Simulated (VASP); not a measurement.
B5Ru3:

```
B Ru
1.0
     2.87476   -0.02793   -0.04124
    -1.46157    2.51010    0.04374
    -0.14285    0.09244    9.80607
B Ru
5 3
Cartesian
  -0.2198 1.7214 6.5187
  1.2557 0.9016 6.8712
  -0.1391 1.8540 3.5212
  1.4577 0.9212 2.8950
  -0.1117 -0.1804 0.0433
  -0.0342 1.7227 8.3769
  -0.0222 1.5684 1.4081
  1.5370 0.9253 4.7098
```

```yaml
Program: VASP 6.6.1
Task: relaxation of cell and atoms
Functional: PBE
Potentials_or_basis: VASP PAW PBE potentials, release 64 (B, Ru_pv)
Cutoff: 600 eV
k_mesh: 12 × 12 × 2
Occupations: gaussian, width 0.2 eV
Spin: no spin polarisation
```

At the start: pressure 39.4 GPa; volume 8.79 Å³/atom.

Problem. How do energy, volume and symmetry change on relaxing?

Solution. Over 18 steps the energy falls by 407.0 meV/atom and the volume is 9.31 Å³/atom (+5.9 %); space group P1 (No. 1, to 0.1 Å) before, P-6m2 (No. 187, to 0.1 Å).

The path:
| step | energy change (eV) | largest force (eV/Å) | pressure (GPa) | volume (Å³) |
| --- | --- | --- | --- | --- |
| 1 | 0.0000 | 8.7709 | 39.36 | 70.34 |
| 2 | 1.6472 | 1.4924 | -37.46 | 94.11 |
| 3 | -2.3445 | 2.1015 | -12.16 | 78.47 |
| 4 | -2.4059 | 2.0403 | -8.68 | 77.53 |
| 5 | -2.4225 | 2.0209 | -5.22 | 76.69 |
| 6 | -2.9999 | 0.9268 | -0.96 | 74.80 |
| 7 | -3.0709 | 0.7692 | 2.33 | 73.93 |
| 8 | -3.1994 | 0.5285 | -0.66 | 74.71 |
| 9 | -3.2023 | 0.5977 | -1.05 | 74.85 |
| 10 | -3.2317 | 0.2466 | 1.19 | 74.31 |
| 11 | -3.2319 | 0.2616 | 1.39 | 74.26 |
| 12 | -3.2455 | 0.2000 | -1.37 | 74.84 |
| 13 | -3.2455 | 0.1998 | -1.35 | 74.84 |
| 14 | -3.2528 | 0.1553 | 0.61 | 74.36 |
| 15 | -3.2530 | 0.1333 | 0.35 | 74.42 |
| 16 | -3.2552 | 0.0658 | -0.06 | 74.53 |
| 17 | -3.2555 | 0.0574 | -0.22 | 74.58 |
| 18 | -3.2558 | 0.0212 | 0.24 | 74.47 |

Final structure:
```xyz
8
Lattice="2.9165 -0.0010 -0.0015 -1.4590 2.5254 0.0017 0.0045 -0.0044 10.1127" Properties=species:S:1:pos:R:3 pbc="T T T"
B    -0.0002    1.6796    6.4957
B     1.4597    0.8361    7.2433
B     0.0029    1.6824    3.6176
B     1.4615    0.8415    2.8692
B     1.4619    2.5196   10.1128
Ru    0.0015    1.6785    8.6826
Ru    0.0029    1.6846    1.4316
Ru    1.4594    0.8387    5.0556
```

Caveat: an odd number of electrons without spin polarisation forces a metal; a magnetic or distorted state may lie lower.

Cost: the PBE cell relaxation behind this (8 atoms in its input) took 2 h (wall time) on one MPI rank of Intel Xeon 8259CL. Command: `mpirun -np 1 vasp_std > vasp.out`. The host was shared, so the time is rough.
